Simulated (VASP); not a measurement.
# Nb2PtSe5 (P-6m2) in VASP: single point with PBE

Aim: the single point of Nb2PtSe5 with PBE.

Program: VASP 6.6.1. These are calculated values, not measurements. Logs are shortened: lines on timing, memory, paths and dates and some standing lists are left out, and cuts for length are marked.

### 1 The cell of the first run

Symmetry: P-6m2, No. 187, hexagonal system. The conventional cell has a = 6.631 Å, b = 6.631 Å, c = 7.427 Å, α = 90.00°, β = 90.00°, γ = 120.00°. Within 3.2 Å of Nb (site symmetry 3m) lie 4 Se at 2.41 to 2.48 Å and 1 Nb at 2.61 Å. Within 4.4 Å of Pt (site symmetry -6m2) lie 8 Se at 3.32 to 3.71 Å and 6 Nb at 4.04 Å. Se (site symmetry mm2) has 2 Nb at 2.48 Å and 2 Se at 2.98 Å and 2 Pt at 3.32 Å within 3.4 Å. Within 5.0 Å of Se (site symmetry -6m2) lie 2 Pt at 3.71 Å and 15 Se at 3.83 to 4.98 Å and 6 Nb at 4.52 Å. Within 3.2 Å of Se (site symmetry -6m2) lie 2 Nb at 2.41 Å.

The cell was generated, and may not be a known phase.

### 2 Single point, PBE

INCAR

```
SYSTEM = Nb2PtSe5
PREC = Accurate
ENCUT = 500
EDIFF = 1E-6
ISMEAR = 0
SIGMA = 0.15
LREAL = .False.
LASPH = .True.
NELM = 120
ALGO = Normal
ISIF = 2
LWAVE = .False.
LCHARG = .False.
GGA = PE
NBANDS = 43
GGA_COMPAT = .False.
```

KPOINTS

```
Automatic mesh
0
Gamma
  3 3 2
  0 0 0
```

POSCAR

```
Nb2PtSe5
1.0
    6.6305439736      0.0000000000      0.0000000000
   -3.3152719868      5.7422195220      0.0000000000
    0.0000000000      0.0000000000      7.4268583515
Nb Pt Se
2 1 5
Direct
    0.3333333333      0.6666666667      0.6756434467
    0.3333333333      0.6666666667      0.3243565533
    0.0000000000      0.0000000000      0.5000000000
    0.5167181868      0.4832818132      0.5000000000
    0.5167181868      0.0334363736      0.5000000000
    0.9665636264      0.4832818132      0.5000000000
    0.0000000000      0.0000000000      0.0000000000
    0.3333333333      0.6666666667      0.0000000000
```

Potentials or basis: VASP PAW PBE potentials, release 64 (Nb_sv, Pt, Se).

Run with:

```bash
$ cat potpaw_PBE.64/Nb_sv/POTCAR potpaw_PBE.64/Pt/POTCAR potpaw_PBE.64/Se/POTCAR > POTCAR
$ mpirun -np 1 vasp_std > vasp.out
```

OUTCAR:

```text
SYSTEM = Nb2PtSe5
   PREC = Accurate
   ENCUT = 500
   EDIFF = 1E-6
   ISMEAR = 0
   LREAL = .False.
   LASPH = .True.
   NELM = 120
   ISIF = 2
   GGA = PE

 ion  position               nearest neighbor table
   1  0.333  0.667  0.676-   8 2.41   5 2.48   6 2.48   4 2.48   2 2.61
   2  0.333  0.667  0.324-   8 2.41   5 2.48   6 2.48   4 2.48   1 2.61
   3  0.000  0.000  0.500-
   4  0.517  0.483  0.500-   1 2.48   2 2.48
   5  0.517  0.033  0.500-   1 2.48   2 2.48
   6  0.967  0.483  0.500-   1 2.48   2 2.48
   7  0.000  0.000  0.000-
   8  0.333  0.667  0.000-   1 2.41   2 2.41

  LATTYP: Found a hexagonal cell.
 ALAT       =     6.6305439736
 C/A-ratio  =     1.1200978956

  Lattice vectors:

 A1 = (   6.6305439736,   0.0000000000,   0.0000000000)
 A2 = (  -3.3152719868,   5.7422195220,   0.0000000000)
 A3 = (   0.0000000000,   0.0000000000,   7.4268583515)

Analysis of symmetry for initial positions (statically):
=====================================================================
 Subroutine PRICEL returns:
 Original cell was already a primitive cell.

 Routine SETGRP: Setting up the symmetry group for a
 hexagonal supercell.

 Subroutine GETGRP returns: Found 12 space group operations
 (whereof 12 operations were pure point group operations)
 out of a pool of 24 trial point group operations.

The static configuration has the point symmetry D_3h.

Analysis of symmetry for dynamics (positions and initial velocities):
=====================================================================
 Subroutine PRICEL returns:
 Original cell was already a primitive cell.

 Routine SETGRP: Setting up the symmetry group for a
 hexagonal supercell.

 Subroutine GETGRP returns: Found 12 space group operations
 (whereof 12 operations were pure point group operations)
 out of a pool of 24 trial point group operations.

The dynamic configuration has the point symmetry D_3h.

 Subroutine INISYM returns: Found 12 space group operations
 (whereof 12 operations are pure point group operations),
 and found     1 'primitive' translations

----------------------------------------------------------------------------------------

                                     Primitive cell

  volume of cell :     282.7705

  direct lattice vectors                    reciprocal lattice vectors
     6.630543974  0.000000000  0.000000000     0.150817188  0.087074344  0.000000000
    -3.315271987  5.742219522  0.000000000     0.000000000  0.174148689  0.000000000
     0.000000000  0.000000000  7.426858351     0.000000000  0.000000000  0.134646435

  length of vectors
     6.630543974  6.630543974  7.426858351     0.174148689  0.174148689  0.134646435

  position of ions in fractional coordinates (direct lattice)
     0.333333333  0.666666667  0.675643447
     0.333333333  0.666666667  0.324356553
     0.000000000  0.000000000  0.500000000
     0.516718187  0.483281813  0.500000000
     0.516718187  0.033436374  0.500000000
     0.966563626  0.483281813  0.500000000
     0.000000000  0.000000000  0.000000000
     0.333333333  0.666666667  0.000000000

  ion indices of the primitive-cell ions
   primitive index   ion index
                 1           1
                 2           2
                 3           3
                 4           4
                 5           5
                 6           6
                 7           7
                 8           8

----------------------------------------------------------------------------------------

 KPOINTS: Automatic mesh

Automatic generation of k-mesh.
 Grid dimensions read from file:
 generate k-points for:    3    3    2

 Generating k-lattice:

  Cartesian coordinates                     Fractional coordinates (reciprocal lattice)
     0.050272396  0.029024781  0.000000000     0.333333333 -0.000000000  0.000000000
     0.000000000  0.058049563  0.000000000     0.000000000  0.333333333  0.000000000
     0.000000000  0.000000000  0.067323217     0.000000000  0.000000000  0.500000000

  Length of vectors
     0.058049563  0.058049563  0.067323217

  Shift w.r.t. Gamma in fractional coordinates (k-lattice)
     0.000000000  0.000000000  0.000000000

 Subroutine IBZKPT returns following result:
 ===========================================

 Found      6 irreducible k-points:

 Following reciprocal coordinates:
            Coordinates               Weight
  0.000000  0.000000  0.000000      1.000000
  0.333333  0.000000  0.000000      6.000000
  0.333333  0.333333  0.000000      2.000000
  0.000000  0.000000  0.500000      1.000000
  0.333333  0.000000  0.500000      6.000000
  0.333333  0.333333  0.500000      2.000000
   k-points           NKPTS =      6   k-points in BZ     NKDIM =      6   number of bands    NBANDS=     43
   number of dos      NEDOS =    301   number of ions     NIONS =      8
   total plane-waves  NPLWV = 124416
   dimension x,y,z NGX =    48 NGY =   48 NGZ =   54
   dimension x,y,z NGXF=    96 NGYF=   96 NGZF=  108
   ions per type =               2   1   5
   NGX,Y,Z   is equivalent  to a cutoff of  12.03, 12.03, 12.09 a.u.
   NGXF,Y,Z  is equivalent  to a cutoff of  24.07, 24.07, 24.18 a.u.
 SYSTEM =  Nb2PtSe5
   PREC   = accura    normal or accurate (medium, high low for compatibility)
   ISTART =      0    job   : 0-new  1-cont  2-samecut
   ICHARG =      2    charge: 1-file 2-atom 10-const
   ISPIN  =      1    spin polarized calculation?
   LNONCOLLINEAR =      F non collinear calculations
   LSORBIT =      F    spin-orbit coupling
   LASPH  =      T    aspherical Exc in radial PAW
   ENCUT  =  500.0 eV  36.75 Ry    6.06 a.u.  12.09 12.09 13.54*2*pi/ulx,y,z
   NELM   =    120;   NELMIN=  2; NELMDL= -5     # of ELM steps
   EDIFF  = 0.1E-05   stopping-criterion for ELM
   LREAL  =      F    real-space projection
   EDIFFG = 0.1E-04   stopping-criterion for IOM
   NSW    =      0    number of steps for IOM
   IBRION =     -1    ionic relax: 0-MD 1-quasi-New 2-CG
   NFREE  =      0    steps in history (QN), initial steepest desc. (CG)
   ISIF   =      2    stress and relaxation
   ISYM   =      2    0-nonsym 1-usesym 2-fastsym
   POTIM  = 0.5000    time-step for ionic-motion
   TEBEG  =    0.0;   TEEND  =   0.0 temperature during run
   PSTRESS=    0.0 pullay stress
   NELECT =      66.0000    total number of electrons
   NUPDOWN=      -1.0000    fix difference up-down
   EMIN   =  10.00;   EMAX   =-10.00  energy-range for DOS
   EFERMI =   0.00;   METHOD = LEGACY
   ISMEAR =     0;   SIGMA  =   0.15  broadening in eV -4-tet -1-fermi 0-gaus
   EFERMI_NEDOS =   21; number of points for ismear=-14 and -15
   IALGO  =     38    algorithm
   IMIX   =      4    mixing-type and parameters
     AMIX     =   0.40;   BMIX     =  1.00
     AMIX_MAG =   1.60;   BMIX_MAG =  1.00
  volume/ion in A,a.u.               =      35.35       238.53
  Fermi-wavevector in a.u.,A,eV,Ry     =   1.007963  1.904775 13.823387  1.015990
  Thomas-Fermi vector in A             =   2.140801
   LORBIT       =      0    0 simple, 1 ext, 2 COOP (PROOUT), +10 PAW based schemes
   GGA     = PE    functional components
   LHFCALC =     F    Hartree Fock is set to
   AEXX    =    0.0000 exact exchange contribution
   IVDW    =     0    specifies the selected vdW correction
   LEPSILON=     F    determine dielectric tensor
   LRPA    =     F    only Hartree local field effects (RPA)
 non-spin polarized calculation
 Gauss-broadening in eV      SIGMA  =   0.15
  energy-cutoff  :      500.00
  volume of cell :      282.77
 maximum number of plane-waves:      7193
   NGX = 25   NGY = 25   NGZ = 27

 number of electron      65.9999999 magnetization

 Free energy of the ion-electron system (eV)
  ---------------------------------------------------
  ext. energy  EPLUGINS =         0.00000000
  ---------------------------------------------------
  free energy    TOTEN  =       -40.21629856 eV

  energy without entropy =      -40.05703866  energy(sigma->0) =      -40.13666861

 E-fermi :   1.6128     XC(G=0):  -7.8046

 val. band max:        1.5559972909   @ k =   0.3333   0.0000   0.5000
 cond. band min:       1.6392964668   @ k =   0.0000   0.0000   0.5000
 fundamental gap:      0.0832991759
 Fermi energy:         1.6127734263

 k-point     1 :       0.0000    0.0000    0.0000
  band No.  band energies     occupation
      1     -54.2355      2.00000
      2     -54.0933      2.00000
      3     -30.8202      2.00000
      4     -30.3699      2.00000
      5     -30.3699      2.00000
      6     -30.2119      2.00000
[... 35 lines left out ...]
     42       4.5302      0.00000
     43       5.2582      0.00000

 k-point     2 :       0.3333    0.0000    0.0000
  band No.  band energies     occupation
      1     -54.2355      2.00000
      2     -54.0933      2.00000
      3     -30.8202      2.00000
      4     -30.3700      2.00000
      5     -30.3700      2.00000
      6     -30.2119      2.00000
[... 35 lines left out ...]
     42       4.4302      0.00000
     43       5.1718      0.00000

 k-point     3 :       0.3333    0.3333    0.0000
  band No.  band energies     occupation
      1     -54.2355      2.00000
      2     -54.0933      2.00000
      3     -30.8202      2.00000
      4     -30.3700      2.00000
      5     -30.3700      2.00000
      6     -30.2119      2.00000
[... 35 lines left out ...]
     42       4.2170      0.00000
     43       5.4775      0.00000

 k-point     4 :       0.0000    0.0000    0.5000
  band No.  band energies     occupation
      1     -54.2357      2.00000
      2     -54.0931      2.00000
      3     -30.8153      2.00000
      4     -30.3695      2.00000
      5     -30.3695      2.00000
      6     -30.2124      2.00000
[... 35 lines left out ...]
     42       4.1918      0.00000
     43       4.8287      0.00000

 k-point     5 :       0.3333    0.0000    0.5000
  band No.  band energies     occupation
      1     -54.2357      2.00000
      2     -54.0931      2.00000
      3     -30.8153      2.00000
      4     -30.3696      2.00000
      5     -30.3695      2.00000
      6     -30.2124      2.00000
[... 35 lines left out ...]
     42       4.1790      0.00000
     43       4.5240      0.00000

 k-point     6 :       0.3333    0.3333    0.5000
  band No.  band energies     occupation
      1     -54.2357      2.00000
      2     -54.0931      2.00000
      3     -30.8153      2.00000
      4     -30.3696      2.00000
      5     -30.3695      2.00000
      6     -30.2124      2.00000
[... 35 lines left out ...]
     42       4.1000      0.00000
     43       4.3580      0.00000

------------------------ aborting loop because EDIFF is reached ----------------------------------------

  FORCE on cell =-STRESS in cart. coord.  units (eV):
  Direction    XX          YY          ZZ          XY          YZ          ZX
  --------------------------------------------------------------------------------------
  -------------------------------------------------------------------------------------
  Total        0.0459222      0.0459222      0.1267812      0.0000000     -0.0000000      0.0000000
  in kB        0.2601952      0.2601952      0.7183421      0.0000000     -0.0000000      0.0000000
  external PRESSURE =       0.4129108 kB  Pullay stress =       0.0000000 kB

 VOLUME and BASIS-vectors are now :
 -----------------------------------------------------------------------------
  energy-cutoff  :      500.00
  volume of cell :      282.77
      direct lattice vectors                 reciprocal lattice vectors
     6.630543974  0.000000000  0.000000000     0.150817188  0.087074344  0.000000000
    -3.315271987  5.742219522  0.000000000     0.000000000  0.174148689  0.000000000
     0.000000000  0.000000000  7.426858351     0.000000000  0.000000000  0.134646435

 POSITION                                       TOTAL-FORCE (eV/Angst)
 -----------------------------------------------------------------------------------
     -0.00000      3.82815      5.01791        -0.000000      0.000000     -0.032009
     -0.00000      3.82815      2.40895        -0.000000      0.000000      0.032009
      0.00000      0.00000      3.71343        -0.000000      0.000000      0.000000
      1.82391      2.77511      3.71343        -0.026914      0.015539      0.000000
      3.31527      0.19200      3.71343        -0.000000     -0.031078     -0.000000
      4.80663      2.77511      3.71343         0.026914      0.015539      0.000000
      0.00000      0.00000      0.00000        -0.000000      0.000000      0.000000
     -0.00000      3.82815      0.00000        -0.000000      0.000000      0.000000
 -----------------------------------------------------------------------------------
    total drift:                                0.000002     -0.000001     -0.000000

  FREE ENERGIE OF THE ION-ELECTRON SYSTEM (eV)
  ---------------------------------------------------
  free  energy   TOTEN  =       -40.2162985585 eV

  energy  without entropy=      -40.0570386628  energy(sigma->0) =      -40.13666861
```

It took 2.1 min on 1 thread of Intel Xeon (Emerald Rapids), shared host; peak memory 0.38 GiB.

What came out:

| Item | Value |
| --- | --- |
| Free energy | -40.2163 eV |
| Pressure | 0.0 GPa |
| Largest force | 0.032 eV/Å |
| Band gap on the k mesh | zero (bands 33 and 34 overlap by 0.27 eV) |

Forces in eV/Å, atoms in the order of the input:
```
Nb   0.000  0.000 -0.032
Nb   0.000  0.000  0.032
Pt   0.000  0.000  0.000
Se  -0.027  0.016  0.000
Se   0.000 -0.031  0.000
Se   0.027  0.016  0.000
Se   0.000  0.000  0.000
Se   0.000  0.000  0.000
```

Caveat: the k points lie up to 0.42 Å⁻¹ apart; spin-orbit coupling is left out, which moves the levels of the heavy elements.

The gap in the log of VASP goes by the Fermi energy; the results here count the filled bands.